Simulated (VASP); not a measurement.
Input of a VASP 6.6.1 run:

Contents of INCAR:

```
PREC = Accurate
ENCUT = 520
EDIFF = 1E-6
ISMEAR = 1
SIGMA = 0.05
LREAL = False
LASPH = True
NELM = 80
ALGO = Normal
ISIF = 2
LWAVE = False
LCHARG = False
NBANDS = 18
```

Contents of KPOINTS:

```
regular mesh
0
Gamma
  9 9 5
```

Contents of POSCAR:

```
MoOs
1.0
    2.7817556900      0.0000000000      0.0000000000
   -1.3908778400      2.4090710900      0.0000000000
    0.0000000000      0.0000000000      4.5070550000
Mo Os
1 1
Direct
    0.7047227704      0.3629232553      0.4744162913
    0.3705858333      0.6925593728     -0.0246827952
```

Potentials or basis: VASP PAW LDA potentials, release 64 (Mo_sv, Os).

The run is started by

```sh
$ cat potpaw_LDA.64/Mo_sv/POTCAR potpaw_LDA.64/Os/POTCAR > POTCAR
$ mpirun -np 1 vasp_std > vasp.out
```

Question: Predict the pressure.

Answer: -15.7 GPa.

Question: Predict the band gap on the k mesh.

Answer: Zero (bands 11 and 12 overlap by 2.43 eV).

Question: Predict the largest force.

Answer: 0.051 eV/Å.

Forces in eV/Å, atoms in the order of the input:
```
Mo   0.015 -0.045  0.018
Os  -0.015  0.045 -0.018
```

Caveat: the cell stands under tension; spin-orbit coupling is left out, which moves the levels of the heavy elements.

Timing: the LDA single point behind this (2 atoms in its input) took 54 s (wall time) on one MPI rank of Intel Xeon Platinum 8488C (Sapphire Rapids). The host was shared with other jobs, which can slow a run.
